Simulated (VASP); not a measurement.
## TePtSe3: single point with PBE

Crystal: TePtSe3.

```xyz
5
Lattice="3.8127 0.0000 0.0000 0.0000 3.8127 0.0000 0.0000 0.0000 9.5546" Properties=species:S:1:pos:R:3 pbc="T T T"
Te    0.0000    0.0000    4.7773
Pt    0.0000    0.0000    0.0000
Se    1.9064    1.9064    4.7773
Se    1.9064    1.9064    8.4149
Se    1.9064    1.9064    1.1397
```

The cell was generated, and may not be a known phase.

| Quantity | Value |
| --- | --- |
| Program | VASP 6.6.1 |
| Task | single point |
| Functional | PBE |
| Potentials or basis | VASP PAW PBE potentials, release 64 (Te, Pt, Se) |
| Cutoff | 520 eV |
| k mesh | 4 × 4 × 2 |
| Occupations | gaussian, width 0.1 eV |
| Spin | collinear spin |
| Starting moments | [0.0, 1.0, 0.0, 0.0, 0.0] μB |

* Pressure: 0.0 GPa
* Band gap on the k mesh: zero (filled and empty bands overlap)
* Net moment: 0.00 μB per cell
* Valence electrons inside the program's atomic spheres: Te 3.33; Pt 8.88; Se 3.81, 3.68 (each value once)

Stress tensor (GPa, compression positive):
```
-0.09  0.00  0.00
 0.00 -0.09  0.00
 0.00  0.00  0.23
```

Levels at points of the mesh, in eV from the Fermi level:
Spin up:
```csv
k point,band 15,band 16,band 17,band 18,band 19,band 20
"(0.00, 0.00, 0.00)",-1.33,-0.50,1.00,1.05,1.05,2.13
"(0.50, 0.00, 0.00)",-1.36,-1.33,-1.06,-0.85,-0.08,0.93
"(0.50, 0.50, 0.00)",-1.14,-0.99,-0.55,0.76,0.76,2.82
"(0.00, 0.00, 0.50)",-1.34,-0.50,1.06,1.06,1.12,1.17
"(0.50, 0.00, 0.50)",-1.36,-1.32,-1.07,-0.85,-0.07,0.92
"(0.50, 0.50, 0.50)",-1.11,-0.94,-0.42,0.82,0.82,2.25
```
Spin down:
| k point | band 13 | band 14 | band 15 | band 16 | band 17 | band 18 | band 19 | band 20 | band 21 | band 22 |
| --- | --- | --- | --- | --- | --- | --- | --- | --- | --- | --- |
| (0.00, 0.00, 0.00) | -2.66 | -2.00 | -1.33 | -0.50 | 1.00 | 1.05 | 1.05 | 2.13 | 2.90 | 4.07 |
| (0.50, 0.00, 0.00) | -1.76 | -1.65 | -1.36 | -1.33 | -1.06 | -0.85 | -0.08 | 0.93 | 2.76 | 3.95 |
| (0.50, 0.50, 0.00) | -1.66 | -1.20 | -1.14 | -0.99 | -0.55 | 0.76 | 0.76 | 2.82 | 4.47 | 4.47 |
| (0.00, 0.00, 0.50) | -2.66 | -2.00 | -1.34 | -0.50 | 1.06 | 1.06 | 1.12 | 1.17 | 2.89 | 4.07 |
| (0.50, 0.00, 0.50) | -1.84 | -1.61 | -1.36 | -1.32 | -1.07 | -0.85 | -0.07 | 0.92 | 2.04 | 3.93 |
| (0.50, 0.50, 0.50) | -1.76 | -1.20 | -1.11 | -0.94 | -0.42 | 0.82 | 0.82 | 2.25 | 3.90 | 3.90 |

Run time: 3 min on 1 thread of Oxide Virtual Turin-like Processor (shared host), peak memory 0.27 GiB.

Caveat: the k points lie up to 0.41 Å⁻¹ apart, too coarse for converged energies and pressures of a metal; spin-orbit coupling is left out, which moves the levels of the heavy elements; this functional lacks dispersion, which binds layers or chains, so the pressure and a relaxed spacing across them are unreliable.
